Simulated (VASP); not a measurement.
Here is a VASP 6.6.1 calculation.

The input POSCAR:

```
CdS
1.0
    4.1646212284      0.0000000000      0.0000000000
   -2.0823106142      3.6066677809      0.0000000000
    0.0000000000      0.0000000000      6.7659754677
Cd S
2 2
Direct
    0.3333333333      0.6666666667     -0.0009650866
    0.6666666667      0.3333333333      0.4990349134
    0.3333333333      0.6666666667      0.3759650866
    0.6666666667      0.3333333333      0.8759650866
```

INCAR.step1

```
PREC = Accurate ; ENCUT = 500
EDIFF = 1E-8 ; ISMEAR = 0
SIGMA = 0.01 ; LREAL = F
LASPH = T ; NELM = 80
ALGO = Normal ; LWAVE = T
LCHARG = F ; GGA = PE
```

File INCAR.step2:

```
PREC = Accurate ; ENCUT = 500
EDIFF = 1E-8 ; ISMEAR = 0
SIGMA = 0.01 ; LREAL = F
LASPH = T ; NELM = 1
ALGO = Exact ; LWAVE = T
LCHARG = F ; GGA = PE
NBANDS = 48 ; LOPTICS = T
ISTART = 1
```

The input INCAR.step3:

```
PREC = Accurate ; ENCUT = 500
EDIFF = 1E-8 ; ISMEAR = 0
SIGMA = 0.01 ; LREAL = F
LASPH = T ; ALGO = EVGW0
LWAVE = F ; LCHARG = F
GGA = PE ; NELMGW = 1
NBANDS = 48 ; ENCUTGW = 100.0
NOMEGA = 96 ; PRECFOCK = Fast
ISTART = 1 ; NBANDSGW = 26
OMEGAMAX = 20
```

File KPOINTS:

```
Automatic mesh
0
Gamma
  6 6 2
```

Potentials or basis: VASP PAW PBE potentials, release 64 (Cd_GW, S_GW).

Run with:

```bash
$ cat potpaw_PBE.64/Cd_GW/POTCAR potpaw_PBE.64/S_GW/POTCAR > POTCAR
$ cp INCAR.step1 INCAR
$ mpirun -np 1 vasp_std > vasp.out
$ cp INCAR.step2 INCAR
$ mpirun -np 1 vasp_std > vasp.out
$ cp INCAR.step3 INCAR
$ mpirun -np 1 vasp_std > vasp.out
```

Question: Predict the quasiparticle gap.

Answer: 2.09 eV.

Question: What does it give for the least direct quasiparticle gap?

Answer: 2.09 eV.

Question: What does it give for the band gap of the starting levels on the mesh?

Answer: 1.17 eV.

Caveat: the k points lie up to 0.46 Å⁻¹ apart; bands, screening cutoff and mesh are small and nothing is extrapolated, so the quasiparticle values aren't converged.

Time and hardware: the VASP run behind this (4 atoms in its input) took 16 min (wall time) on one MPI rank of AMD EPYC 9R45 (Zen 5). The host was shared with other jobs, which can slow a run.
